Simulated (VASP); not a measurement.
# Te2Mo (Cmcm) in VASP: single point with r2SCAN

Aim: the single point of Te2Mo with r2SCAN.

Program: VASP 6.6.1. These are calculated values, not measurements. Logs are shortened: lines on timing, memory, paths and dates and some standing lists are left out, and cuts for length are marked.

## Step 1: The cell of the first run

It takes space group Cmcm (No. 63, orthorhombic). Conventional cell: a = 3.564 Å, b = 6.234 Å, c = 14.720 Å, α = 90.00°, β = 90.00°, γ = 90.00°. Te (site symmetry m) has 3 Mo at 2.73 to 2.74 Å and 7 Te at 3.56 to 3.59 Å within 3.6 Å. Within 3.6 Å of Mo (site symmetry m2m) lie 6 Te at 2.73 to 2.74 Å and 6 Mo at 3.56 to 3.59 Å.

## Step 2: Single point, r2SCAN, collinear spin

Input file POSCAR:

```
Te2Mo
1.0
    3.5636797614      0.0000000000      0.0000000000
   -1.7818398807      3.1170995764      0.0000000000
    0.0000000000      0.0000000000     14.7197071926
Te Mo
4 2
Direct
    0.3333333333      0.6666666667      0.6284395073
    0.6666666667      0.3333333333      0.1284395073
    0.3333333333      0.6666666667      0.8715604927
    0.6666666667      0.3333333333      0.3715604927
    0.3333333333      0.6666666667      0.2500000000
    0.6666666667      0.3333333333      0.7500000000
```

Input file INCAR.step1:

```
PREC = Accurate
ENCUT = 520
ISMEAR = 0
SIGMA = 0.05
LREAL = False
LASPH = True
NELM = 150
ISPIN = 2
MAGMOM = 0 0 0 0 0.05 0.05
LMAXMIX = 4
NBANDS = 39
GGA = PE
ALGO = Normal
EDIFF = 1E-4
LWAVE = True
LCHARG = False
KPAR = 4
```

Input file INCAR.step2:

```
PREC = Accurate
ENCUT = 520
EDIFF = 1E-6
ISMEAR = 0
SIGMA = 0.05
LREAL = False
LASPH = True
NELM = 150
ALGO = Normal
ISIF = 2
LWAVE = False
LCHARG = False
ISPIN = 2
MAGMOM = 0 0 0 0 0.05 0.05
LORBIT = 11
LMAXMIX = 4
METAGGA = R2SCAN
LMIXTAU = True
NBANDS = 39
ISTART = 1
KPAR = 4
```

Input file KPOINTS:

```
regular mesh
0
Gamma
  8 8 2
```

Potentials or basis: VASP PAW PBE potentials, release 64 (Te, Mo_sv).

Command:

```console
cat potpaw_PBE.64/Te/POTCAR potpaw_PBE.64/Mo_sv/POTCAR > POTCAR
cp INCAR.step1 INCAR
mpirun -np 4 vasp_std > vasp.out
cp INCAR.step2 INCAR
mpirun -np 4 vasp_std > vasp.out
```

OUTCAR:

```text
PREC = Accurate
   ENCUT = 520
   EDIFF = 1E-6
   ISMEAR = 0
   LREAL = False
   LASPH = True
   NELM = 150
   ISIF = 2
   ISPIN = 2
   LORBIT = 11
   METAGGA = R2SCAN
   ISTART = 1

 ion  position               nearest neighbor table
   1  0.333  0.667  0.628-   6 2.73   6 2.73   6 2.74   3 3.58
   2  0.667  0.333  0.128-   5 2.73   5 2.73   5 2.74   4 3.58
   3  0.333  0.667  0.872-   6 2.73   6 2.73   6 2.74   1 3.58
   4  0.667  0.333  0.372-   5 2.73   5 2.73   5 2.74   2 3.58
   5  0.333  0.667  0.250-   2 2.73   4 2.73   2 2.73   4 2.73   2 2.74   4 2.74
   6  0.667  0.333  0.750-   1 2.73   3 2.73   1 2.73   3 2.73   1 2.74   3 2.74

  LATTYP: Found a base centered orthorhombic cell.
 ALAT       =     3.5636797614
 B/A-ratio  =     1.7493713157
 C/A-ratio  =     4.1304797788

  Lattice vectors:

 A1 = (   1.7818398807,  -3.1170995764,   0.0000000000)
 A2 = (   1.7818398807,   3.1170995764,   0.0000000000)
 A3 = (   0.0000000000,   0.0000000000,  14.7197071926)

Analysis of symmetry for initial positions (statically):
=====================================================================
 Subroutine PRICEL returns:
 Original cell was already a primitive cell.

 Routine SETGRP: Setting up the symmetry group for a
 base centered orthorhombic supercell.

 Subroutine GETGRP returns: Found  8 space group operations
 (whereof  4 operations were pure point group operations)
 out of a pool of  8 trial point group operations.

The static configuration has the point symmetry C_2h.
 The point group associated with its full space group is D_2h.

Analysis of symmetry for dynamics (positions and initial velocities):
=====================================================================
 Subroutine PRICEL returns:
 Original cell was already a primitive cell.

 Routine SETGRP: Setting up the symmetry group for a
 base centered orthorhombic supercell.

 Subroutine GETGRP returns: Found  8 space group operations
 (whereof  4 operations were pure point group operations)
 out of a pool of  8 trial point group operations.

The dynamic configuration has the point symmetry C_2h.
 The point group associated with its full space group is D_2h.

Analysis of structural, dynamic, and magnetic symmetry:
=====================================================================
 Subroutine PRICEL returns:
 Original cell was already a primitive cell.

 Routine SETGRP: Setting up the symmetry group for a
 base centered orthorhombic supercell.

 Subroutine GETGRP returns: Found  8 space group operations
 (whereof  4 operations were pure point group operations)
 out of a pool of  8 trial point group operations.

The overall configuration has the point symmetry C_2h.
 The point group associated with its full space group is D_2h.

 Subroutine INISYM returns: Found  8 space group operations
 (whereof  4 operations are pure point group operations),
 and found     1 'primitive' translations

----------------------------------------------------------------------------------------

                                     Primitive cell

  volume of cell :     163.5116

  direct lattice vectors                    reciprocal lattice vectors
     3.563679761  0.000000000  0.000000000     0.280608828  0.160405527  0.000000000
    -1.781839881  3.117099576  0.000000000     0.000000000  0.320811054  0.000000000
     0.000000000  0.000000000 14.719707193     0.000000000  0.000000000  0.067936134

  length of vectors
     3.563679761  3.590440520 14.719707193     0.323220122  0.320811054  0.067936134

  position of ions in fractional coordinates (direct lattice)
     0.333333333  0.666666667  0.628439507
     0.666666667  0.333333333  0.128439507
     0.333333333  0.666666667  0.871560493
     0.666666667  0.333333333  0.371560493
     0.333333333  0.666666667  0.250000000
     0.666666667  0.333333333  0.750000000

  ion indices of the primitive-cell ions
   primitive index   ion index
                 1           1
                 2           2
                 3           3
                 4           4
                 5           5
                 6           6

[... 51 lines left out ...]
  0.250000  0.000000  0.500000      4.000000
 [... further k-points ...]
   k-points           NKPTS =     42   k-points in BZ     NKDIM =     42   number of bands    NBANDS=     39
   number of dos      NEDOS =    301   number of ions     NIONS =      6
   total plane-waves  NPLWV =  87808
   dimension x,y,z NGX =    28 NGY =   28 NGZ =  112
   dimension x,y,z NGXF=    56 NGYF=   56 NGZF=  224
   ions per type =               4   2
   NGX,Y,Z   is equivalent  to a cutoff of  13.06, 12.96, 12.65 a.u.
   NGXF,Y,Z  is equivalent  to a cutoff of  26.12, 25.93, 25.30 a.u.
 SYSTEM =  unknown system
   PREC   = accura    normal or accurate (medium, high low for compatibility)
   ISTART =      1    job   : 0-new  1-cont  2-samecut
   ICHARG =      0    charge: 1-file 2-atom 10-const
   ISPIN  =      2    spin polarized calculation?
   LNONCOLLINEAR =      F non collinear calculations
   LSORBIT =      F    spin-orbit coupling
   LASPH  =      T    aspherical Exc in radial PAW
   ENCUT  =  520.0 eV  38.22 Ry    6.18 a.u.   6.63  6.68 27.37*2*pi/ulx,y,z
   NELM   =    150;   NELMIN=  2; NELMDL=  0     # of ELM steps
   EDIFF  = 0.1E-05   stopping-criterion for ELM
   LREAL  =      F    real-space projection
   EDIFFG = 0.1E-04   stopping-criterion for IOM
   NSW    =      0    number of steps for IOM
   IBRION =     -1    ionic relax: 0-MD 1-quasi-New 2-CG
   NFREE  =      0    steps in history (QN), initial steepest desc. (CG)
   ISIF   =      2    stress and relaxation
   ISYM   =      2    0-nonsym 1-usesym 2-fastsym
   POTIM  = 0.5000    time-step for ionic-motion
   TEBEG  =    0.0;   TEEND  =   0.0 temperature during run
   PSTRESS=    0.0 pullay stress
   NELECT =      52.0000    total number of electrons
   NUPDOWN=      -1.0000    fix difference up-down
   EMIN   =  10.00;   EMAX   =-10.00  energy-range for DOS
   EFERMI =   0.00;   METHOD = LEGACY
   ISMEAR =     0;   SIGMA  =   0.05  broadening in eV -4-tet -1-fermi 0-gaus
   EFERMI_NEDOS =   21; number of points for ismear=-14 and -15
   IALGO  =     38    algorithm
   IMIX   =      4    mixing-type and parameters
     AMIX     =   0.40;   BMIX     =  1.00
     AMIX_MAG =   1.60;   BMIX_MAG =  1.00
  volume/ion in A,a.u.               =      27.25       183.91
  Fermi-wavevector in a.u.,A,eV,Ry     =   1.117446  2.111666 16.989390  1.248685
  Thomas-Fermi vector in A             =   2.254069
   LORBIT       =     11    0 simple, 1 ext, 2 COOP (PROOUT), +10 PAW based schemes
   METAGGA = R2SCAN    functional components
   LHFCALC =     F    Hartree Fock is set to
   AEXX    =    0.0000 exact exchange contribution
   IVDW    =     0    specifies the selected vdW correction
   LEPSILON=     F    determine dielectric tensor
   LRPA    =     F    only Hartree local field effects (RPA)
 spin polarized calculation
 Gauss-broadening in eV      SIGMA  =   0.05
  energy-cutoff  :      520.00
  volume of cell :      163.51
 maximum number of plane-waves:      4454
 NGX is ok and might be reduce to    28

 number of electron      52.0000001 magnetization      -0.0000000

 Free energy of the ion-electron system (eV)
  ---------------------------------------------------
  ext. energy  EPLUGINS =         0.00000000
  ---------------------------------------------------
  free energy    TOTEN  =      -155.65962376 eV

  energy without entropy =     -155.65962376  energy(sigma->0) =     -155.65962376

 E-fermi :   7.1733     XC(G=0): -10.4759

 val. band max:        6.8810026389   @ k =   0.0000   0.0000   0.0000
 cond. band min:       7.9666384747   @ k =   0.2500   0.3750   0.0000
 fundamental gap:      1.0856358358
 Fermi energy:         7.1733041238

 spin component 1

 k-point     1 :       0.0000    0.0000    0.0000
  band No.  band energies     occupation
      1     -55.8674      1.00000
      2     -55.8674      1.00000
      3     -29.2745      1.00000
      4     -29.2745      1.00000
      5     -29.2060      1.00000
      6     -29.2060      1.00000
[... 973 lines left out ...]
     37      14.4507      0.00000
     38      14.4507      0.00000

 [... further k-points ...]

 spin component 2

 k-point     1 :       0.0000    0.0000    0.0000
  band No.  band energies     occupation
      1     -55.8674      1.00000
      2     -55.8674      1.00000
      3     -29.2745      1.00000
      4     -29.2745      1.00000
      5     -29.2060      1.00000
      6     -29.2060      1.00000
[... 973 lines left out ...]
     37      14.4507      0.00000
     38      14.4507      0.00000

 [... further k-points ...]

 [bands above 38 left out]

------------------------ aborting loop because EDIFF is reached ----------------------------------------

  FORCE on cell =-STRESS in cart. coord.  units (eV):
  Direction    XX          YY          ZZ          XY          YZ          ZX
  --------------------------------------------------------------------------------------
  -------------------------------------------------------------------------------------
  Total       -0.3769574     -1.3508514     -0.4488123      0.0000000      0.0000000      0.0000000
  in kB       -3.6936384    -13.2363922     -4.3977124      0.0000000      0.0000000      0.0000000
  external PRESSURE =      -7.1092477 kB  Pullay stress =       0.0000000 kB

 VOLUME and BASIS-vectors are now :
 -----------------------------------------------------------------------------
  energy-cutoff  :      520.00
  volume of cell :      163.51
      direct lattice vectors                 reciprocal lattice vectors
     3.563679761  0.000000000  0.000000000     0.280608828  0.160405527  0.000000000
    -1.781839881  3.117099576  0.000000000     0.000000000  0.320811054  0.000000000
     0.000000000  0.000000000 14.719707193     0.000000000  0.000000000  0.067936134

 POSITION                                       TOTAL-FORCE (eV/Angst)
 -----------------------------------------------------------------------------------
     -0.00000      2.07807      9.25045        -0.000000      0.030278      0.059735
      1.78184      1.03903      1.89059         0.000000     -0.030278      0.059735
     -0.00000      2.07807     12.82912        -0.000000      0.030278     -0.059735
      1.78184      1.03903      5.46926         0.000000     -0.030278     -0.059735
     -0.00000      2.07807      3.67993         0.000000      0.058626      0.000000
      1.78184      1.03903     11.03978        -0.000000     -0.058626      0.000000
 -----------------------------------------------------------------------------------
    total drift:                                0.000000     -0.000000      0.000000

  FREE ENERGIE OF THE ION-ELECTRON SYSTEM (eV)
  ---------------------------------------------------
  free  energy   TOTEN  =      -155.6596237576 eV

  energy  without entropy=     -155.6596237576  energy(sigma->0) =     -155.65962376

 total charge

# of ion       s       p       d       tot
------------------------------------------
    1        1.390   2.010   0.060   3.461
    2        1.390   2.010   0.060   3.461
    3        1.390   2.010   0.060   3.461
    4        1.390   2.010   0.060   3.461
    5        2.245   6.142   3.925  12.312
    6        2.245   6.142   3.925  12.312
--------------------------------------------------
tot         10.051  20.325   8.091  38.467

 magnetization (x)

# of ion       s       p       d       tot
------------------------------------------
    1       -0.000   0.000   0.000   0.000
    2       -0.000   0.000   0.000   0.000
    3       -0.000   0.000   0.000   0.000
    4       -0.000   0.000   0.000   0.000
    5       -0.000   0.000  -0.000  -0.000
    6       -0.000   0.000  -0.000  -0.000
--------------------------------------------------
tot         -0.000   0.000  -0.000  -0.000
```

Run time: 14 min. Hardware: 4 MPI ranks of Oxide Virtual Turin-like, shared host; peak memory 0.63 GiB.

Results:

```
Free energy                                           : -155.6596 eV
Pressure                                              : -0.7 GPa
Largest force                                         : 0.067 eV/Å
Band gap on the k mesh                                : 1.09 eV (least direct gap 1.22 eV)
Net moment                                            : 0.00 μB per cell
Valence electrons inside the program's atomic spheres : Te 3.46; Mo 12.31
```

Forces in eV/Å, atoms in the order of the input:
```
Te   0.000  0.030  0.060
Te   0.000 -0.030  0.060
Te   0.000  0.030 -0.060
Te   0.000 -0.030 -0.060
Mo   0.000  0.059  0.000
Mo   0.000 -0.059  0.000
```

Caveat: the PAW data sets were made with another functional, which shifts forces and pressure a little; spin-orbit coupling is left out, which moves the levels of the heavy elements. A k mesh can miss the band edges.
